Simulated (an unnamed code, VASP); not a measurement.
## Two plane-wave programs on InFe2H3

Contents of INCAR:

```
PREC = Accurate
ENCUT = 600
EDIFF = 1E-6
ISMEAR = 0
SIGMA = 0.2
LREAL = False
LASPH = True
NELM = 150
ALGO = Normal
ISIF = 3
LWAVE = False
LCHARG = False
ISPIN = 2
MAGMOM = 0 4 4 0 0 0
LORBIT = 11
LMAXMIX = 4
GGA = PE
IBRION = 2
NSW = 36
EDIFFG = -0.08
```

KPOINTS

```
regular mesh
0
Gamma
  5 5 2
```

File POSCAR:

```
InFe2H3
1.0
    3.5882537500      0.0000000000      0.0000000000
   -1.7941268800      3.1075189100      0.0000000000
    0.0000000000      0.0000000000      7.8997663100
In Fe H
1 2 3
Direct
    0.0000000000      0.0000000000      0.0000000000
    0.0000000000      0.0000000000      0.5000000000
    0.3333333300      0.6666666700      0.0000000000
    0.0000000000      0.0000000000      0.2672192100
    0.0000000000      0.0000000000      0.7327807900
    0.3333333300      0.6666666700      0.5000000000
```

Input for the unnamed code:

```yaml
crystal:
  lattice:
    - [3.58825375, 0.0, 0.0]
    - [-1.79412688, 3.10751891, 0.0]
    - [0.0, 0.0, 7.89976631]
  atoms:
    - { symbol: In, position: [0.0, 0.0, 0.0] }
    - { symbol: Fe, position: [0.0, 0.0, 0.5], spin: 4.0 }
    - { symbol: Fe, position: [0.33333333, 0.66666667, 0.0], spin: 4.0 }
    - { symbol: H, position: [0.0, 0.0, 0.26721921] }
    - { symbol: H, position: [0.0, 0.0, 0.73278079] }
    - { symbol: H, position: [0.33333333, 0.66666667, 0.5] }
basis:
  ecutwfc: 420
kpoints:
  mp_grid: { grid: [5, 5, 2] }
hamiltonian:
  xc: pbe
scf:
  occupations: { method: gaussian, width: 0.2 }
  lower_state_search: "off"
output:
  forces: true
  stress: true
  eigenvalues: true
  populations: true
magnetization:
  spin_polarized: true
relax:
  adjacent_minimum: "off"
  f_tol: 0.08
  max_steps: 16
  cell: { stress_tol: 0.8 }
```

Alike in both runs: task relaxation of cell and atoms; functional PBE; k mesh 5 × 5 × 2; occupations gaussian, width 0.2 eV; collinear spin.

|  | VASP | unnamed code |
| --- | --- | --- |
| version | VASP 6.6.1 | unnamed code |
| potentials or method | VASP PAW PBE potentials, release 64 (In_d, Fe, H), cutoff 600 eV | scalar-relativistic, plane waves, PAW |
| valence electrons in the cell | 32 | 48 |

The unnamed code gave:

* gap on the k mesh at the Fermi level, each at its own relaxed structure (eV): none
* net moment per atom (μB): 1.09
* size of the moment on the site where the two differ most (μB): 2.70
* relaxed volume (Å³/atom): 20.19
* relaxed cell length with the largest relative difference (Å): 7.592

Estimate VASP's values.

gap on the k mesh at the Fermi level, each at its own relaxed structure (eV): none; net moment per atom (μB): 1.08; size of the moment on the site where the two differ most (μB): 3.39; relaxed volume (Å³/atom): 19.89; relaxed cell length with the largest relative difference (Å): 7.529.

Site moments also hang on the region over which each program counts them. A gap of «none» marks a metal or a gap that the smearing closes. VASP's potentials hold 32 valence electrons a cell and the unnamed code's 48, so a difference there can come from the potentials and not from the codes.

The k mesh is coarse, so the values compare programs but aren't converged. Noted on VASP's run: the volume moved by over 15 %.

Run times:

- unnamed code: 114 s of wall time on 1 thread of an Arm Neoverse V1, started by `dft run input.yaml --threads 1 --pin off --max-ram 2560MiB --backend cpu --events-out ev --progress --plain --runs-dir out`.

Each run was timed once on a host shared with other jobs, which can slow it. The unnamed code's time covers its whole relaxation, of 9 steps. The unnamed code was a development build. These times show the scale of the cost.
